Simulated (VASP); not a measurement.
**LaAl3Cl: single point with PBE**

The system is LaAl3Cl.

```
La Al Cl
1.0
     4.65415    0.00000    0.00000
     0.00000    4.65415    0.00000
     0.00000    0.00000    4.65415
La Al Cl
1 3 1
Direct
  0.00000 0.00000 0.00000
  0.00000 0.50000 0.50000
  0.50000 0.00000 0.50000
  0.50000 0.50000 0.00000
  0.50000 0.50000 0.50000
```

The cell was generated, and may not be a known phase.

```json
{
  "Program": "VASP 6.6.1",
  "Task": "single point",
  "Functional": "PBE",
  "Potentials or basis": "VASP PAW PBE potentials, release 64 (La, Al, Cl)",
  "Cutoff": "500 eV",
  "k mesh": "4 × 4 × 4",
  "Occupations": "gaussian, width 0.1 eV",
  "Spin": "no spin polarisation",
  "Dipole correction": "no",
  "Further INCAR settings": "ALGO = Normal; EDIFF = 1e-06; NBANDS = 22"
}
```

* Pressure: 14.1 GPa
* Band gap on the k mesh: zero (an odd number of electrons rules out a gap without spin polarisation)

Levels at points of the mesh, in eV from the Fermi level:
```
           k point  band 10  band 11  band 12  band 13  band 14  band 15  band 16  band 17  band 18  band 19
(0.00, 0.00, 0.00)    -3.36    -3.36     1.35     1.35     1.35     1.74     1.74     1.74     1.78     1.78
(0.50, 0.00, 0.00)    -2.33    -2.24    -1.21     0.29     0.29     0.32     0.32     1.96     2.23     2.24
(0.50, 0.50, 0.00)    -3.23    -0.99    -0.99    -0.66    -0.66     1.68     1.68     2.55     2.57     2.59
(0.50, 0.50, 0.50)    -1.65    -1.65    -1.10    -1.10    -1.10     1.72     2.51     2.51     2.51     2.59
```

Run time: 15 s on 1 thread of Intel Xeon 8481C, on a shared host, peak memory 0.21 GiB.

Caveat: the cell stands under pressure; spin-orbit coupling is left out, which moves the levels of the heavy elements.
